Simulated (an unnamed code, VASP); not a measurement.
Two plane-wave programs on Ni

INCAR

```
SYSTEM = Ni
PREC = Accurate ; ENCUT = 600
EDIFF = 1E-6 ; ISMEAR = -1
SIGMA = 0.3 ; LREAL = .FALSE.
LASPH = .TRUE. ; NELM = 120
ALGO = Normal ; ISIF = 2
LWAVE = .FALSE. ; LCHARG = .FALSE.
GGA = CA ; NBANDS = 11
GGA_COMPAT = .FALSE.
```

KPOINTS

```
Automatic mesh
0
G
  16 16 16
  0 0 0
```

Contents of POSCAR:

```
Ni
1.0
    0.0000000000      1.7104399105      1.7104399105
    1.7104399105      0.0000000000      1.7104399105
    1.7104399105      1.7104399105      0.0000000000
Ni
1
Direct
    0.0000000000      0.0000000000      0.0000000000
```

Input for the unnamed code:

```yaml
crystal:
  lattice:
    - [0.0, 1.7104399105, 1.7104399105]
    - [1.7104399105, 0.0, 1.7104399105]
    - [1.7104399105, 1.7104399105, 0.0]
  atoms:
    - { symbol: Ni, position: [0.0, 0.0, 0.0] }
hamiltonian:
  xc: lda
  pseudopotentials:
    kind: paw
    paw:
      Ni: "pseudopotentials/Ni.paw"
basis:
  ecutwfc: 420
  fft_grid_basis: typed
kpoints:
  mp_grid: { grid: [16, 16, 16], shift: [0, 0, 0] }
magnetization:
  spin_polarized: false
scf:
  occupations: { method: fermi_dirac, width: 0.3 }
  lower_state_search: "off"
output:
  stress: true
```

Alike in both runs: task single point; functional LDA; k mesh 16 × 16 × 16; occupations fermi-dirac, width 0.3 eV; no spin polarisation.

|  | VASP | unnamed code |
| --- | --- | --- |
| version | VASP 6.6.1 | unnamed code |
| potentials or method | VASP PAW LDA potentials, release 64 (Ni), cutoff 600 eV | plane waves (420 eV) with PAW, scalar-relativistic |
| valence electrons in the cell | 10 | 18 |

```tsv
	VASP	unnamed code	unnamed code less VASP
pressure (GPa)	2.7	2.9	+0.20
```

LDA's correlation is that of Perdew and Zunger in VASP and of Perdew and Wang (1992) in the unnamed code. VASP's potentials hold 10 valence electrons a cell and the unnamed code's 18, so a difference there can come from the potentials and not from the codes.

How long it took:

|  | unnamed code | VASP |
| --- | --- | --- |
| wall time | 0.96 s | not given |
| run on | 2 threads | 1 core |
| processor | Arm Neoverse V1 | Intel Xeon 8259CL |
| launch command | `dft run input.yaml --threads 2 --pin off --max-ram 5120MiB --backend cpu --events-out ev --progress --plain --runs-dir out` | `mpirun -np 1 vasp_std > vasp.out` |

Each run was timed once on a shared host, so it is rough. A time includes anything else that the run computed. The unnamed code was a development build. These times show the scale of the cost.
